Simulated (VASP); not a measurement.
# AlCo (WC type) (P-6m2) in VASP: a series of runs, part 2 of 2

VASP 6.6.1.

### 3 Relaxation of cell and atoms, PBE, target pressure 0.03 GPa, at which the enthalpy is minimised

This run uses another cell than the first one, of 13.75 Å³/atom.

File INCAR:

```
SYSTEM = AlCo
PREC     = Accurate       ! precision mode
ENCUT    = 600            ! plane-wave cutoff, eV
EDIFF    = 1E-6           ! SCF threshold, eV
ISMEAR   = -1             ! smearing method
SIGMA    = 0.1            ! smearing width, eV
LREAL    = .False.        ! projectors in reciprocal space
LASPH    = .True.         ! aspherical terms in the spheres
NELM     = 100            ! most SCF steps
ALGO     = Normal         ! electronic algorithm
ISIF     = 3              ! what is computed and relaxed
LWAVE    = .False.        ! write WAVECAR
LCHARG   = .False.        ! write CHGCAR
GGA      = PE             ! functional
IBRION   = 2              ! ionic algorithm
NSW      = 60             ! ionic steps
EDIFFG   = -0.005         ! ionic threshold
PSTRESS  = 0.3
```

File KPOINTS:

```
regular mesh
0
Gamma
  14 14 12
  0 0 0
```

File POSCAR:

```
AlCo
1.0
    3.1884138222      0.0000000000      0.0000000000
   -1.5942069111      2.7612473678      0.0000000000
    0.0000000000      0.0000000000      3.1246455458
Co Al
1 1
Direct
    0.0000000000      0.0000000000      0.0000000000
    0.3333333333      0.6666666667      0.5000000000
```

Potentials or basis: VASP PAW PBE potentials, release 64 (Co, Al).

The run is started by

```sh
cat potpaw_PBE.64/Co/POTCAR potpaw_PBE.64/Al/POTCAR > POTCAR
mpirun -np 1 vasp_std > vasp.out
```

OUTCAR:

```text
SYSTEM = AlCo
   PREC = Accurate
   ENCUT = 600
   EDIFF = 1E-6
   ISMEAR = -1
   LREAL = .False.
   LASPH = .True.
   NELM = 100
   ISIF = 3
   GGA = PE
   IBRION = 2
   NSW = 60
   EDIFFG = -0.005
   PSTRESS = 0.3

 ion  position               nearest neighbor table
   1  0.000  0.000  0.000-   2 2.41   2 2.41   2 2.41   2 2.41   2 2.41   2 2.41
   2  0.333  0.667  0.500-   1 2.41   1 2.41   1 2.41   1 2.41   1 2.41   1 2.41

  LATTYP: Found a hexagonal cell.
 ALAT       =     3.1884138222
 C/A-ratio  =     0.9800000000

  Lattice vectors:

 A1 = (   3.1884138222,   0.0000000000,   0.0000000000)
 A2 = (  -1.5942069111,   2.7612473678,   0.0000000000)
 A3 = (   0.0000000000,   0.0000000000,   3.1246455458)

Analysis of symmetry for initial positions (statically):
=====================================================================
 Subroutine PRICEL returns:
 Original cell was already a primitive cell.

 Routine SETGRP: Setting up the symmetry group for a
 hexagonal supercell.

 Subroutine GETGRP returns: Found 12 space group operations
 (whereof 12 operations were pure point group operations)
 out of a pool of 24 trial point group operations.

The static configuration has the point symmetry D_3h.

Analysis of symmetry for dynamics (positions and initial velocities):
=====================================================================
 Subroutine PRICEL returns:
 Original cell was already a primitive cell.

 Routine SETGRP: Setting up the symmetry group for a
 hexagonal supercell.

 Subroutine GETGRP returns: Found 12 space group operations
 (whereof 12 operations were pure point group operations)
 out of a pool of 24 trial point group operations.

The dynamic configuration has the point symmetry D_3h.

 Subroutine INISYM returns: Found 12 space group operations
 (whereof 12 operations are pure point group operations),
 and found     1 'primitive' translations

----------------------------------------------------------------------------------------

                                     Primitive cell

  volume of cell :      27.5094

[... 133 lines left out ...]
  ext. energy  EPLUGINS =         0.00000000
  ---------------------------------------------------
  free energy    TOTEN  =       -11.01308156 eV

  energy without entropy =      -10.94959148  energy(sigma->0) =      -10.98133652

------------------------ aborting loop because EDIFF is reached ----------------------------------------

  FORCE on cell =-STRESS in cart. coord.  units (eV):
  Direction    XX          YY          ZZ          XY          YZ          ZX
  --------------------------------------------------------------------------------------
  -------------------------------------------------------------------------------------
  Total       -1.2174680     -1.2174680     -0.1865333      0.0000000      0.0000000      0.0000000
  in kB      -70.9067157    -70.9067157    -10.8639099      0.0000000      0.0000000      0.0000000
  external PRESSURE =     -51.1924471 kB  Pullay stress =       0.3000000 kB
[... 97 lines left out ...]
  energy  without entropy=      -10.9967558952  energy(sigma->0) =      -11.02540813

  enthalpy is  TOTEN    =       -11.0492529013 eV   P V=        0.0048074558

 E-fermi :  10.4367     XC(G=0): -12.2794

 val. band max:       10.4282963205   @ k =   0.3571   0.0714   0.2500
 cond. band min:      10.4387647596   @ k =   0.2857   0.1429   0.2500
 fundamental gap:      0.0104684391
 Fermi energy:        10.4366672857

 k-point     1 :       0.0000    0.0000    0.0000
  band No.  band energies     occupation
      1      -0.6470      2.00000
      2       6.9987      2.00000
      3       9.0163      2.00000
      4       9.0163      2.00000
      5       9.2588      1.99998
      6       9.8698      1.99312
      7       9.8698      1.99312
      8      14.5017      0.00000
      9      24.0825      0.00000
     10      24.0825      0.00000
[... 287 lines left out ...]
 k-point    24 :       0.3571    0.2857    0.0000
  band No.  band energies     occupation
      1       6.2961      2.00000
      2       6.9218      2.00000
      3       7.3811      2.00000
      4       8.0895      2.00000
      5       8.5117      2.00000
      6      10.7996      0.05171
      7      11.9556      0.00000
      8      12.4569      0.00000
      9      17.8546      0.00000
     10      19.9901      0.00000

 [... further k-points ...]

[... ionic steps 4 to 20 ...]

--------------------------------------- Ionic step       21  -------------------------------------------

 number of electron      12.0000001 magnetization

------------------------ aborting loop because EDIFF is reached ----------------------------------------
[... 71 lines left out ...]
--------------------------------------- Ionic step       23  -------------------------------------------

 number of electron      12.0000000 magnetization

 Free energy of the ion-electron system (eV)
  ---------------------------------------------------
  ext. energy  EPLUGINS =         0.00000000
  ---------------------------------------------------
  free energy    TOTEN  =       -11.45979640 eV

  energy without entropy =      -11.39634082  energy(sigma->0) =      -11.42806861

 E-fermi :   9.6675     XC(G=0): -12.0009

 val. band max:        9.6653386297   @ k =   0.2857   0.1429   0.2500
 cond. band min:       9.6773825790   @ k =   0.2143   0.2143   0.2500
 fundamental gap:      0.0120439493
 Fermi energy:         9.6675357276

 k-point     1 :       0.0000    0.0000    0.0000
  band No.  band energies     occupation
      1      -1.0079      2.00000
      2       6.5095      2.00000
      3       8.3651      2.00000
      4       8.3651      2.00000
      5       8.6516      1.99992
      6       9.1384      1.98998
      7       9.1384      1.98998
      8      13.6257      0.00000
      9      22.8386      0.00000
     10      22.8386      0.00000
[... 332 lines left out ...]
  energy  without entropy=      -11.3963408241  energy(sigma->0) =      -11.42806861

  enthalpy is  TOTEN    =       -11.4552225205 eV   P V=        0.0045738792

 reached required accuracy - stopping structural energy minimisation
```

Run time: 7.5 min. Hardware: 1 thread of AMD EPYC 9R45 (Zen 5), shared host; peak memory 0.21 GiB.

Results:

* Free energy: -11.4598 eV
* Relaxed volume: 12.21 Å³/atom
* Relaxed cell: a = 2.731 Å, b = 2.731 Å, c = 3.781 Å, α = 90.00°, β = 90.00°, γ = 120.00°
* Space group after relaxing (to 0.1 Å): P-6m2 (No. 187)
* Energy change on relaxing (the run minimises the enthalpy): -223.4 meV/atom
* Ionic steps: 23
* Pressure after relaxing: 0.1 GPa
* Band gap on the k mesh: zero (bands 6 and 7 overlap by 1.57 eV)

Step by step:
| step | energy change (eV) | largest force (eV/Å) | pressure (GPa) | volume (Å³) |
| --- | --- | --- | --- | --- |
| 1 | 0.0000 | 0.0000 | -5.09 | 27.51 |
| 2 | -0.0408 | 0.0000 | 2.55 | 25.79 |
| 3 | -0.0410 | 0.0000 | 3.16 | 25.67 |
| 4 | -0.0805 | 0.0000 | 4.35 | 25.29 |
| 5 | -0.2127 | 0.0000 | 9.01 | 24.07 |
| 6 | -0.1938 | 0.0000 | 29.47 | 21.30 |
| 7 | -0.2888 | 0.0000 | 16.03 | 22.82 |
| 8 | -0.2685 | 0.0000 | 23.08 | 21.92 |
| 9 | -0.2857 | 0.0000 | 20.23 | 22.24 |
| 10 | -0.3025 | 0.0000 | 19.71 | 22.25 |
| 11 | -0.3317 | 0.0000 | 18.38 | 22.25 |
| 12 | -0.2757 | 0.0000 | 17.65 | 22.19 |
| 13 | -0.3334 | 0.0000 | 18.03 | 22.25 |
| 14 | -0.3549 | 0.0000 | 15.97 | 22.45 |
| 15 | -0.4049 | 0.0000 | 10.31 | 23.06 |
| 16 | -0.4462 | 0.0000 | 0.88 | 24.32 |
| 17 | -0.4465 | 0.0000 | 0.23 | 24.42 |
| 18 | -0.4465 | 0.0000 | -0.05 | 24.47 |
| 19 | -0.4465 | 0.0000 | -0.09 | 24.47 |
| 20 | -0.4466 | 0.0000 | -0.15 | 24.47 |
| 21 | -0.4467 | 0.0000 | -0.23 | 24.47 |
| 22 | -0.4467 | 0.0000 | -0.06 | 24.44 |
| 23 | -0.4467 | 0.0000 | 0.05 | 24.43 |

Final structure:
```yaml
crystal:
  lattice:
    - [2.73117, 0.00000, 0.00000]
    - [-1.36559, 2.36526, 0.00000]
    - [0.00000, 0.00000, 3.78134]
  atoms:
    - { symbol: Co, position: [0.00000, 0.00000, 0.00000] }
    - { symbol: Al, position: [0.33333, 0.66667, 0.50000] }
```

Caveat: the cell is relaxed towards a set pressure, so the run minimises the enthalpy, not the energy; a cell axis changed by over 15 % at a fixed basis, so the end point is rough; the run has no spin polarisation.
